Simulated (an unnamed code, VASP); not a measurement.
# Be4Te3S in VASP and in the unnamed code

```
CELL_PARAMETERS angstrom
5.46552 0.00000 0.00000
0.00000 5.46552 0.00000
0.00000 0.00000 5.46552
ATOMIC_POSITIONS crystal
S 0.00000 0.00000 0.00000
Be 0.76795 0.76795 0.76795
Be 0.23205 0.23205 0.76795
Be 0.23205 0.76795 0.23205
Be 0.76795 0.23205 0.23205
Te 0.50000 0.50000 0.00000
Te 0.50000 0.00000 0.50000
Te 0.00000 0.50000 0.50000
```

Alike in both runs: task single point; functional PBE; k mesh 6 × 6 × 6; non-collinear spin, spin-orbit coupling.

|  | VASP | unnamed code |
| --- | --- | --- |
| version | VASP 6.6.1 | unnamed code |
| potentials or method | VASP PAW PBE potentials, release 64 (S, Be, Te) | plane waves, PAW |
| plane-wave cutoff (eV) | 520 | 420 |
| occupations | gaussian, width 0.01 eV | fixed |
| valence electrons in the cell | 32 | 62 |

|  | VASP | unnamed code | unnamed code less VASP |
| --- | --- | --- | --- |
| pressure (GPa) | 0.4 | 0.2 | -0.16 |
| rms of the force components (eV/Å) | 0.018 | 0.011 | -0.0064 |

VASP's potentials hold 32 valence electrons a cell and the unnamed code's 62, so a difference there can come from the potentials and not from the codes.

Run times:

- unnamed code: 6.8 s of wall time on 1 NVIDIA H100 GPU, with 2 threads of an AMD EPYC 7R13 (Zen 3).

Each run was timed once on a shared host, so it is rough. A run may also have computed things that aren't shown. The unnamed code was a development build.
